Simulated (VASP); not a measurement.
# Yb: single point with r2SCAN

The system is Yb.

```
CELL_PARAMETERS angstrom
0.00046 2.60173 2.60173
2.60173 0.00046 2.60173
2.60173 2.60173 0.00046
ATOMIC_POSITIONS crystal
Yb 0.00000 0.00000 0.00000
```

```yaml
Program: VASP 6.6.1
Task: single point
Functional: r2SCAN
Potentials_or_basis: VASP PAW PBE potentials, release 64 (Yb)
Cutoff: 520 eV
k_mesh: 10 × 10 × 10, shifted
Occupations: fermi-dirac, width 0.05 eV
Spin: no spin polarisation
Dipole_correction: no
Further_INCAR_settings: ALGO = Normal; EDIFF = 1e-06; NBANDS = 18; ISYM = 0
```

```json
{
  "Pressure": "-0.2 GPa"
}
```

Levels at points of the mesh, in eV from the Fermi level:
```csv
k point,band 8,band 9,band 10,band 11,band 12,band 13,band 14,band 15,band 16,band 17
"(0.05, 0.05, 0.05)",-0.38,-0.38,-0.33,-0.33,-0.33,3.09,3.21,3.21,5.38,5.38
```

Wall time 32 min on 1 thread of Intel(R) Xeon(R) Platinum 8488C (Sapphire Rapids), on a shared host, peak memory 0.45 GiB.

Caveat: the PAW data sets were made with another functional, which shifts forces and pressure a little; spin-orbit coupling is left out, which moves the levels of the heavy elements. Spin polarisation is off, so any magnetic state and its effect on volume and gap are missing.
